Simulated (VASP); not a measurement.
A run of VASP 6.6.1 is set up as follows.

The input INCAR:

```
SYSTEM = GaP
ALGO = Normal ; EDIFF = 1E-6
EFERMI = MIDGAP ; ENCUT = 640
GGA = PE ; GGA_COMPAT = .False.
ISIF = 2 ; ISMEAR = 0
KPAR = 2 ; LASPH = .True.
LCHARG = .False. ; LORBIT = 11
LREAL = .False. ; LSORBIT = .True.
LWAVE = .False. ; MAGMOM = 0 0 0 0 0 0
NBANDS = 58 ; NELM = 200
PREC = Accurate ; SIGMA = 0.03
```

File KPOINTS:

```
Automatic mesh
0
Gamma
  11 11 11
  0 0 0
```

File POSCAR:

```
GaP
1.0
    0.0000000000      2.7252500000      2.7661287500
    2.7252500000      0.0000000000      2.7661287500
    2.7252500000      2.7252500000      0.0000000000
Ga P
1 1
Direct
    0.0000000000      0.0000000000      0.0000000000
    0.7646775500      0.7646775500      0.7353224500
```

Potentials or basis: VASP PAW PBE potentials, release 64 (Ga_d, P).

Launch:

```sh
$ cat potpaw_PBE.64/Ga_d/POTCAR potpaw_PBE.64/P/POTCAR > POTCAR
$ mpirun -np 2 vasp_ncl > vasp.out
```

Q: Predict the largest force.

A: 0.781 eV/Å.

Q: What does it give for the pressure?

A: 1.4 GPa.

Q: Estimate the net moment.

A: 0.00 μB per cell.

Stress tensor (GPa, compression positive):
```
1.89 2.27 0.00
2.27 1.89 0.00
0.00 0.00 0.52
```

Caveat: the cell differs from its parent crystal (last atom moved by 0.08 Å along z, cell strained by +1.5% along z).

Time and hardware: the PBE single point with spin-orbit coupling behind this (2 atoms in its input) took 15 min of wall time on 2 MPI ranks of Intel Xeon Platinum 8259CL (Skylake/Cascade Lake). The host was shared with other jobs, which can slow a run.
